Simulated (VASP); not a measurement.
# ZnS (I-4m2) in VASP: further runs

Runs on ZnS. Level: PBEsol. Tasks: electric field gradients.

All numbers are computed with VASP 6.6.1; they aren't measurements. Logs are shortened: lines on timing, memory, paths and dates and some standing lists are left out, and cuts for length are marked.

## (1) The cell of the first run

Symmetry: I-4m2, No. 119, tetragonal system. Conventional cell: a = 3.825 Å, b = 3.825 Å, c = 5.247 Å, α = 90.00°, β = 90.00°, γ = 90.00°. Within 3.1 Å of Zn (site symmetry -4m2) lie 4 S at 2.32 Å. S (site symmetry -4m2) has 4 Zn at 2.32 Å within 3.1 Å.

## (2) Electric field gradients, PBEsol (zz strain of -3 %)

Contents of INCAR:

```
SYSTEM = ZnS
PREC = Accurate
ENCUT = 400
EDIFF = 1E-8
ISMEAR = -1
SIGMA = 0.01
LREAL = .FALSE.
LASPH = .TRUE.
NELM = 120
ALGO = Normal
ISIF = 2
LWAVE = .FALSE.
LCHARG = .FALSE.
GGA = PS
LEFG = .TRUE.
NBANDS = 16
GGA_COMPAT = .FALSE.
```

Contents of KPOINTS:

```
Automatic mesh
0
G
  8 8 8
  0 0 0
```

Contents of POSCAR:

```
ZnS
1.0
    0.0000000000      2.7046500000      2.6235105000
    2.7046500000      0.0000000000      2.6235105000
    2.7046500000      2.7046500000      0.0000000000
Zn S
1 1
Direct
    0.0000000000      0.0000000000      0.0000000000
    0.7500000000      0.7500000000      0.7500000000
```

Potentials or basis: VASP PAW PBE potentials, release 64 (Zn, S).

Started as:

```
$ cat potpaw_PBE.64/Zn/POTCAR potpaw_PBE.64/S/POTCAR > POTCAR
$ mpirun -np 1 vasp_std > vasp.out
```

OUTCAR:

```text
SYSTEM = ZnS
   PREC = Accurate
   ENCUT = 400
   EDIFF = 1E-8
   ISMEAR = -1
   LREAL = .FALSE.
   LASPH = .TRUE.
   NELM = 120
   ISIF = 2
   GGA = PS

 ion  position               nearest neighbor table
   1  0.000  0.000  0.000-   2 2.32   2 2.32   2 2.32   2 2.32
   2  0.750  0.750  0.750-   1 2.32   1 2.32   1 2.32   1 2.32

  LATTYP: Found a body centered tetragonal cell.
 ALAT       =     3.8249527115
 C/A-ratio  =     1.3717871555

  Lattice vectors:

 A1 = (   0.0000000000,  -2.7046500000,  -2.6235105000)
 A2 = (   0.0000000000,   2.7046500000,  -2.6235105000)
 A3 = (   2.7046500000,   0.0000000000,   2.6235105000)

Analysis of symmetry for initial positions (statically):
=====================================================================
 Subroutine PRICEL returns:
 Original cell was already a primitive cell.

 Routine SETGRP: Setting up the symmetry group for a
 body centered tetragonal supercell.

 Subroutine GETGRP returns: Found  8 space group operations
 (whereof  8 operations were pure point group operations)
 out of a pool of 16 trial point group operations.

The static configuration has the point symmetry D_2d.

Analysis of symmetry for dynamics (positions and initial velocities):
=====================================================================
 Subroutine PRICEL returns:
 Original cell was already a primitive cell.

 Routine SETGRP: Setting up the symmetry group for a
 body centered tetragonal supercell.

 Subroutine GETGRP returns: Found  8 space group operations
 (whereof  8 operations were pure point group operations)
 out of a pool of 16 trial point group operations.

The dynamic configuration has the point symmetry D_2d.

 Subroutine INISYM returns: Found  8 space group operations
 (whereof  8 operations are pure point group operations),
 and found     1 'primitive' translations

----------------------------------------------------------------------------------------

                                     Primitive cell

  volume of cell :      38.3826

  direct lattice vectors                    reciprocal lattice vectors
     0.000000000  2.704650000  2.623510500    -0.184866803  0.184866803  0.190584333
     2.704650000  0.000000000  2.623510500     0.184866803 -0.184866803  0.190584333
     2.704650000  2.704650000  0.000000000     0.184866803  0.184866803 -0.190584333

  length of vectors
     3.768015256  3.768015256  3.824952711     0.323533396  0.323533396  0.323533396

  position of ions in fractional coordinates (direct lattice)
     0.000000000  0.000000000  0.000000000
     0.750000000  0.750000000  0.750000000

  ion indices of the primitive-cell ions
   primitive index   ion index
                 1           1
                 2           2

----------------------------------------------------------------------------------------

 KPOINTS: Automatic mesh

Automatic generation of k-mesh.
 Grid dimensions read from file:
 generate k-points for:    8    8    8

 Generating k-lattice:

  Cartesian coordinates                     Fractional coordinates (reciprocal lattice)
    -0.023108350  0.023108350  0.023823042     0.125000000  0.000000000  0.000000000
     0.023108350 -0.023108350  0.023823042     0.000000000  0.125000000  0.000000000
     0.023108350  0.023108350 -0.023823042    -0.000000000 -0.000000000  0.125000000

  Length of vectors
     0.040441674  0.040441674  0.040441674

  Shift w.r.t. Gamma in fractional coordinates (k-lattice)
     0.000000000  0.000000000  0.000000000

 Subroutine IBZKPT returns following result:
 ===========================================

 Found     59 irreducible k-points:

 Following reciprocal coordinates:
            Coordinates               Weight
  0.000000  0.000000  0.000000      1.000000
  0.125000  0.000000  0.000000      8.000000
  0.250000  0.000000  0.000000      8.000000
  0.375000  0.000000  0.000000      8.000000
  0.500000  0.000000  0.000000      4.000000
  0.125000  0.125000  0.000000      2.000000
[... 16 lines left out ...]
  0.250000  0.000000  0.125000     16.000000
  0.375000  0.000000  0.125000     16.000000
 [... further k-points ...]
   k-points           NKPTS =     59   k-points in BZ     NKDIM =     59   number of bands    NBANDS=     16
   number of dos      NEDOS =    301   number of ions     NIONS =      2
   total plane-waves  NPLWV =  21952
   dimension x,y,z NGX =    28 NGY =   28 NGZ =   28
   dimension x,y,z NGXF=    56 NGYF=   56 NGZF=   56
   ions per type =               1   1
   NGX,Y,Z   is equivalent  to a cutoff of  12.35, 12.35, 12.17 a.u.
   NGXF,Y,Z  is equivalent  to a cutoff of  24.71, 24.71, 24.34 a.u.
 SYSTEM =  ZnS
   PREC   = accura    normal or accurate (medium, high low for compatibility)
   ISTART =      0    job   : 0-new  1-cont  2-samecut
   ICHARG =      2    charge: 1-file 2-atom 10-const
   ISPIN  =      1    spin polarized calculation?
   LNONCOLLINEAR =      F non collinear calculations
   LSORBIT =      F    spin-orbit coupling
   LASPH  =      T    aspherical Exc in radial PAW
   ENCUT  =  400.0 eV  29.40 Ry    5.42 a.u.   6.14  6.14  6.24*2*pi/ulx,y,z
   NELM   =    120;   NELMIN=  2; NELMDL= -5     # of ELM steps
   EDIFF  = 0.1E-07   stopping-criterion for ELM
   LREAL  =      F    real-space projection
   EDIFFG = 0.1E-06   stopping-criterion for IOM
   NSW    =      0    number of steps for IOM
   IBRION =     -1    ionic relax: 0-MD 1-quasi-New 2-CG
   NFREE  =      0    steps in history (QN), initial steepest desc. (CG)
   ISIF   =      2    stress and relaxation
   ISYM   =      2    0-nonsym 1-usesym 2-fastsym
   POTIM  = 0.5000    time-step for ionic-motion
   TEBEG  =    0.0;   TEEND  =   0.0 temperature during run
   PSTRESS=    0.0 pullay stress
   NELECT =      18.0000    total number of electrons
   NUPDOWN=      -1.0000    fix difference up-down
   EMIN   =  10.00;   EMAX   =-10.00  energy-range for DOS
   EFERMI =   0.00;   METHOD = LEGACY
   ISMEAR =    -1;   SIGMA  =   0.01  broadening in eV -4-tet -1-fermi 0-gaus
   EFERMI_NEDOS =   21; number of points for ismear=-14 and -15
   IALGO  =     38    algorithm
   IMIX   =      4    mixing-type and parameters
     AMIX     =   0.40;   BMIX     =  1.00
     AMIX_MAG =   1.60;   BMIX_MAG =  1.00
  volume/ion in A,a.u.               =      19.19       129.51
  Fermi-wavevector in a.u.,A,eV,Ry     =   1.271903  2.403548 22.010654  1.617737
  Thomas-Fermi vector in A             =   2.404811
   LORBIT       =      0    0 simple, 1 ext, 2 COOP (PROOUT), +10 PAW based schemes
   GGA     = PS    functional components
   LHFCALC =     F    Hartree Fock is set to
   AEXX    =    0.0000 exact exchange contribution
   IVDW    =     0    specifies the selected vdW correction
   LEPSILON=     F    determine dielectric tensor
   LRPA    =     F    only Hartree local field effects (RPA)
 non-spin polarized calculation
  energy-cutoff  :      400.00
  volume of cell :       38.38
 maximum number of plane-waves:       710
 NGX is ok and might be reduce to    28

 number of electron      18.0000015 magnetization

 Free energy of the ion-electron system (eV)
  ---------------------------------------------------
  ext. energy  EPLUGINS =         0.00000000
  ---------------------------------------------------
  free energy    TOTEN  =        -7.58375693 eV

  energy without entropy =       -7.58375693  energy(sigma->0) =       -7.58375693

 E-fermi :   2.5329     XC(G=0):  -9.9805

 val. band max:        2.3424564529   @ k =   0.0000   0.0000   0.0000
 cond. band min:       4.3673683592   @ k =   0.0000   0.0000   0.0000
 fundamental gap:      2.0249119063
 Fermi energy:         2.5328985363

 k-point     1 :       0.0000    0.0000    0.0000
  band No.  band energies     occupation
      1     -11.0763      2.00000
      2      -4.2137      2.00000
      3      -4.2137      2.00000
      4      -4.1963      2.00000
      5      -3.6824      2.00000
      6      -3.6714      2.00000
[... 8 lines left out ...]
     15      14.0333      0.00000
     16      14.3091      0.00000
[... 419 lines left out ...]
 k-point    24 :       0.3750    0.0000    0.1250
  band No.  band energies     occupation
      1     -10.2913      2.00000
      2      -4.1505      2.00000
      3      -4.0676      2.00000
      4      -4.0207      2.00000
      5      -3.6809      2.00000
      6      -3.6413      2.00000
[... 8 lines left out ...]
     15      14.8998      0.00000
     16      15.3368      0.00000

 [... further k-points ...]

------------------------ aborting loop because EDIFF is reached ----------------------------------------

  FORCE on cell =-STRESS in cart. coord.  units (eV):
  Direction    XX          YY          ZZ          XY          YZ          ZX
  --------------------------------------------------------------------------------------
  -------------------------------------------------------------------------------------
  Total       -0.0964738     -0.0964738      0.1926364      0.0000000      0.0000000     -0.0000000
  in kB       -4.0270318     -4.0270318      8.0410710      0.0000000      0.0000000     -0.0000000
  external PRESSURE =      -0.0043309 kB  Pullay stress =       0.0000000 kB

 VOLUME and BASIS-vectors are now :
 -----------------------------------------------------------------------------
  energy-cutoff  :      400.00
  volume of cell :       38.38
      direct lattice vectors                 reciprocal lattice vectors
     0.000000000  2.704650000  2.623510500    -0.184866803  0.184866803  0.190584333
     2.704650000  0.000000000  2.623510500     0.184866803 -0.184866803  0.190584333
     2.704650000  2.704650000  0.000000000     0.184866803  0.184866803 -0.190584333

 POSITION                                       TOTAL-FORCE (eV/Angst)
 -----------------------------------------------------------------------------------
      0.00000      0.00000      0.00000         0.000000      0.000000      0.000000
      4.05697      4.05697      3.93527        -0.000000     -0.000000      0.000000
 -----------------------------------------------------------------------------------
    total drift:                               -0.000001     -0.000001     -0.000001

  FREE ENERGIE OF THE ION-ELECTRON SYSTEM (eV)
  ---------------------------------------------------
  free  energy   TOTEN  =        -7.5837569318 eV

  energy  without entropy=       -7.5837569317  energy(sigma->0) =       -7.58375693

 Electric field gradients (V/A^2)
---------------------------------------------------------------------
 ion       V_xx      V_yy      V_zz      V_xy      V_xz      V_yz
---------------------------------------------------------------------
   1      -2.783    -2.783     5.566    -0.001    -0.001    -0.001
   2       2.961     2.961    -5.922    -0.000    -0.000    -0.000
---------------------------------------------------------------------

 Electric field gradients after diagonalization (V/A^2)
 (convention: |V_zz| > |V_xx| > |V_yy|)
----------------------------------------------------------------------
 ion       V_xx      V_yy      V_zz     asymmetry (V_yy - V_xx)/ V_zz
----------------------------------------------------------------------
   1      -2.785    -2.782     5.566       0.001
   2       2.961     2.961    -5.922       0.000
----------------------------------------------------------------------

           NMR quadrupolar parameters

 Cq : quadrupolar parameter    Cq=e*Q*V_zz/h
 eta: asymmetry parameters     (V_yy - V_xx)/ V_zz
 Q  : nuclear electric quadrupole moment in mb (millibarn)
----------------------------------------------------------------------
 ion       Cq(MHz)       eta       Q (mb)
----------------------------------------------------------------------
   1       0.013       0.001       1.000
   2      -0.014       0.000       1.000
----------------------------------------------------------------------
```

Wall time 60 s (1 thread of Intel Xeon 8259CL, shared host); peak memory 0.14 GiB.

Results:

* Free energy: -7.5838 eV
* Pressure: 0.0 GPa
* Band gap on the k mesh: 2.02 eV
* Largest electric field gradient by atom: Zn +5.6; S -5.9 V/Å²

Levels at points of the mesh, in eV from the valence-band top:
```
           k point  band 6  band 7  band 8  band 9  band 10  band 11  band 12  band 13
(0.00, 0.00, 0.00)   -6.01   -0.10   -0.10    0.00     2.02     6.22     6.22     6.23
(0.50, 0.00, 0.00)   -5.82   -5.61   -1.07   -0.90     3.16     6.61     6.91     8.74
(0.50, 0.50, 0.00)   -5.76   -4.66   -2.53   -2.53     3.01     3.69    11.19    11.96
(0.50, 0.00, 0.50)   -5.81   -4.84   -2.39   -2.33     3.16     4.00    10.84    11.85
```

Electric field gradients, principal values (V/Å²):
| atom | least | middle | greatest (by size) |
| --- | --- | --- | --- |
| 1 Zn | -2.782 | -2.785 | 5.566 |
| 2 S | 2.961 | 2.961 | -5.922 |

Caveat: the cell differs from its parent crystal (zz strain of -3 %); without QUAD_EFG the Cq values of the log hold for a quadrupole moment of 1 mb, not for the nuclei; the PAW data sets were made with another functional, which shifts forces and pressure a little.

(Part 1 of 3 ends here.)
